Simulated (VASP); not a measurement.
A run of VASP 6.6.1 is set up as follows.

Contents of POSCAR:

```
BIr
1.0
    3.0421080792      0.0000000000      0.0000000000
   -1.5210540396      2.6345428776      0.0000000000
    0.0000000000      0.0000000000      2.7029723100
B Ir
1 1
Direct
   -0.0400000000     -0.0800000000      0.4400000000
    0.7066666667      0.4133333333      0.0600000000
```

The input INCAR.step1:

```
SYSTEM = BIr
PREC = Accurate
ENCUT = 520
ISMEAR = -1
SIGMA = 0.05
LREAL = .FALSE.
LASPH = .TRUE.
NELM = 100
NBANDS = 13
GGA = PE
ALGO = Normal
EDIFF = 1E-4
LWAVE = .TRUE.
LCHARG = .FALSE.
```

The input INCAR.step2:

```
SYSTEM = BIr
PREC = Accurate
ENCUT = 520
EDIFF = 1E-8
ISMEAR = -1
SIGMA = 0.05
LREAL = .FALSE.
LASPH = .TRUE.
NELM = 100
ALGO = Normal
ISIF = 2
LWAVE = .FALSE.
LCHARG = .FALSE.
METAGGA = R2SCAN
LMIXTAU = .TRUE.
LEFG = .TRUE.
NBANDS = 13
ISTART = 1
```

KPOINTS

```
Automatic mesh
0
G
  11 11 11
  0 0 0
```

Potentials or basis: VASP PAW PBE potentials, release 64 (B, Ir).

Run with:

```bash
$ cat potpaw_PBE.64/B/POTCAR potpaw_PBE.64/Ir/POTCAR > POTCAR
$ cp INCAR.step1 INCAR
$ mpirun -np 1 vasp_std > vasp.out
$ cp INCAR.step2 INCAR
$ mpirun -np 1 vasp_std > vasp.out
```

Task: Predict the largest force.

Result: 10.896 eV/Å.

Task: Predict the pressure.

Result: 51.0 GPa.

Electric field gradients, principal values (V/Å²):
| atom | least | middle | greatest (by size) |
| --- | --- | --- | --- |
| 1 B | 1.721 | 7.089 | -8.810 |
| 2 Ir | 30.863 | 358.126 | -388.988 |

Caveat: the cell differs from its parent crystal (shortest bond scaled by 0.76); without QUAD_EFG the Cq values of the log hold for a quadrupole moment of 1 mb, not for the nuclei; the PAW data sets were made with another functional, which shifts forces and pressure a little.

The VASP run behind this (2 atoms in its input) took 3.7 min of wall time on one MPI rank of Intel Xeon Platinum 8259CL (Skylake/Cascade Lake). The host was shared, so the time is rough.
